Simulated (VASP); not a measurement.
# Sn2Bi2S (P4/mmm) in VASP: a series of runs, part 3 of 3

VASP 6.6.1. The steps go on from the part before.

### 5 Single point, PBE

This run uses another cell than the first one, of 49.77 Å³/atom.

File INCAR:

```
PREC     = Accurate       # precision mode
ENCUT    = 520            # plane-wave cutoff, eV
EDIFF    = 1E-7           # SCF threshold, eV
ISMEAR   = 0              # smearing method
SIGMA    = 0.1            # smearing width, eV
LREAL    = F              # projectors in reciprocal space
LASPH    = T              # aspherical terms in the spheres
NELM     = 100            # most SCF steps
ALGO     = Normal         # electronic algorithm
ISIF     = 2              # what is computed and relaxed
LWAVE    = F              # write WAVECAR
LCHARG   = F              # write CHGCAR
GGA      = PE             # functional
NBANDS   = 40             # bands
```

File KPOINTS:

```
Automatic mesh
0
Gamma
  8 8 6
```

File POSCAR:

```
Sn2Bi2S
1.0
    5.4377786529      0.0000000000      0.0000000000
    0.0000000000      5.4377786529      0.0000000000
    0.0000000000      0.0000000000      8.4154700381
Sn Bi S
2 2 1
Direct
    0.5000000000      0.0000000000      0.0000000000
    0.0000000000      0.5000000000      0.0000000000
    0.5000000000      0.5000000000      0.6713786779
    0.5000000000      0.5000000000      0.3286213221
    0.5000000000      0.5000000000      0.0000000000
```

Potentials or basis: VASP PAW PBE potentials, release 64 (Sn_d, Bi_d, S).

On the command line:

```
$ cat potpaw_PBE.64/Sn_d/POTCAR potpaw_PBE.64/Bi_d/POTCAR potpaw_PBE.64/S/POTCAR > POTCAR
$ mpirun -np 1 vasp_std > vasp.out
```

OUTCAR:

```text
PREC = Accurate
   ENCUT = 520
   EDIFF = 1E-7
   ISMEAR = 0
   LREAL = F
   LASPH = T
   NELM = 100
   ISIF = 2
   GGA = PE

 ion  position               nearest neighbor table
   1  0.500  0.000  0.000-   5 2.72   5 2.72
   2  0.000  0.500  0.000-   5 2.72   5 2.72
   3  0.500  0.500  0.671-   5 2.77   4 2.88
   4  0.500  0.500  0.329-   5 2.77   3 2.88
   5  0.500  0.500  0.000-   1 2.72   2 2.72   1 2.72   2 2.72   3 2.77   4 2.77

[... 1235 lines left out ...]
  --------------------------------------------------------------------------------------
  -------------------------------------------------------------------------------------
  Total       -0.0577248     -0.0577248     -0.0784957      0.0000000      0.0000000     -0.0000000
  in kB       -0.3716648     -0.3716648     -0.5054000      0.0000000      0.0000000     -0.0000000
  external PRESSURE =      -0.4162432 kB  Pullay stress =       0.0000000 kB

 VOLUME and BASIS-vectors are now :
 -----------------------------------------------------------------------------
  energy-cutoff  :      520.00
  volume of cell :      248.84
      direct lattice vectors                 reciprocal lattice vectors
     5.437778653  0.000000000  0.000000000     0.183898622  0.000000000  0.000000000
     0.000000000  5.437778653  0.000000000     0.000000000  0.183898622  0.000000000
     0.000000000  0.000000000  8.415470038     0.000000000  0.000000000  0.118828776

 POSITION                                       TOTAL-FORCE (eV/Angst)
 -----------------------------------------------------------------------------------
      2.71889      0.00000      0.00000         0.000000      0.000000      0.000000
      0.00000      2.71889      0.00000         0.000000      0.000000      0.000000
      2.71889      2.71889      5.64997         0.000000     -0.000000     -0.003865
      2.71889      2.71889      2.76550         0.000000      0.000000      0.003865
      2.71889      2.71889      0.00000         0.000000      0.000000      0.000000
 -----------------------------------------------------------------------------------
    total drift:                               -0.000000      0.000000     -0.000000

  FREE ENERGIE OF THE ION-ELECTRON SYSTEM (eV)
  ---------------------------------------------------
  free  energy   TOTEN  =       -16.4039684215 eV

  energy  without entropy=      -16.3895598479  energy(sigma->0) =      -16.39676413
```

OSZICAR:

```text
N       E                     dE             d eps       ncg     rms          rms(c)
DAV:   1     0.677821767293E+03    0.67782E+03   -0.31307E+04  4848   0.175E+03
DAV:   2     0.736526985085E+02   -0.60417E+03   -0.58902E+03  4888   0.491E+02
DAV:   3    -0.118291894213E+02   -0.85482E+02   -0.81877E+02  5816   0.195E+02
DAV:   4    -0.166465407229E+02   -0.48174E+01   -0.47904E+01  5464   0.483E+01
DAV:   5    -0.168444400129E+02   -0.19790E+00   -0.19782E+00  6424   0.933E+00    0.931E+00
DAV:   6    -0.164127999738E+02    0.43164E+00   -0.94217E-01  6224   0.433E+00    0.595E+00
DAV:   7    -0.164131990615E+02   -0.39909E-03   -0.49639E-01  6600   0.252E+00    0.969E-01
DAV:   8    -0.164032623419E+02    0.99367E-02   -0.77485E-02  5520   0.139E+00    0.487E-01
DAV:   9    -0.164038274645E+02   -0.56512E-03   -0.13469E-02  5720   0.488E-01    0.199E-01
DAV:  10    -0.164038826165E+02   -0.55152E-04   -0.10509E-03  6504   0.169E-01    0.357E-02
DAV:  11    -0.164039541949E+02   -0.71578E-04   -0.11999E-04  6432   0.583E-02    0.255E-02
DAV:  12    -0.164039646279E+02   -0.10433E-04   -0.11411E-05  5792   0.141E-02    0.401E-03
DAV:  13    -0.164039669091E+02   -0.22812E-05   -0.19418E-06  4904   0.764E-03    0.416E-03
DAV:  14    -0.164039681856E+02   -0.12765E-05   -0.14322E-06  4336   0.474E-03    0.156E-03
DAV:  15    -0.164039684291E+02   -0.24349E-06   -0.20193E-07  4088   0.223E-03    0.489E-04
DAV:  16    -0.164039684215E+02    0.76016E-08   -0.23995E-08  3576   0.924E-04
   1 F= -.16403968E+02 E0= -.16396764E+02  d E =-.144086E-01
```

stdout:

```text
POSCAR found type information on POSCAR SnBiS
 POSCAR found :  3 types and       5 ions
 scaLAPACK will be used
 LDA part: xc-table for (Slater+PW92), standard interpolation
 POSCAR, INCAR and KPOINTS ok, starting setup
 FFT: planning ... GRIDC
 FFT: planning ... GRID_SOFT
 FFT: planning ... GRID
 WAVECAR not read
 entering main loop
```

Run time: 7.2 min. Hardware: 1 thread of Intel Xeon Platinum 8259CL at 2.50GHz (Skylake/Cascade Lake), shared host; peak memory 0.66 GiB.

Results:

- Free energy: -16.4040 eV
- Pressure: 0.0 GPa
- Largest force: 0.004 eV/Å
- Band gap on the k mesh: zero (bands 32 and 33 overlap by 1.97 eV)

Forces in eV/Å, atoms in the order of the input:
```
Sn   0.000  0.000  0.000
Sn   0.000  0.000  0.000
Bi   0.000  0.000 -0.004
Bi   0.000  0.000  0.004
S    0.000  0.000  0.000
```

Caveat: spin-orbit coupling is left out, which moves the levels of the heavy elements.

### 6 The runs side by side

```tsv
task	cell	k mesh	cutoff (eV)	gap on the mesh (eV)	pressure (GPa)	largest force (eV/Å)
single point	a = 4.471, b = 4.471, c = 7.176 Å, 5 atoms, atomic positions A	4 × 4 × 4	520	none	35.6	4.48
single point	a = 5.428, b = 5.428, c = 8.643 Å, 5 atoms, atomic positions B	4 × 4 × 4	520	none	-0.1	0.01
relaxation of cell and atoms	relaxed from a = 4.471, b = 4.471, c = 7.176 Å, 5 atoms, atomic positions A	4 × 4 × 4	600	none	0.1	0.04
single point	a = 5.438, b = 5.438, c = 8.415 Å, 5 atoms, atomic positions C	8 × 8 × 6	520	none	0.0	-
```

Alike in all rows: level PBE; potentials or basis VASP PAW PBE potentials, release 64 (Sn_d, Bi_d, S); no spin polarisation; smearing gaussian 0.1 eV.

Caveats: spin-orbit coupling is left out, which moves the levels of the heavy elements; the stress differs along the axes, from 29 to 48 GPa (at least some runs); forces of over 1 eV/Å act on the atoms, so gaps and moduli don't describe the material at rest (at least some runs); the volume moved by over 15 % at a fixed basis, so the end points are rough (at least some runs).

Total energies depend on the potentials used, so only differences within one code and one set of settings carry meaning.
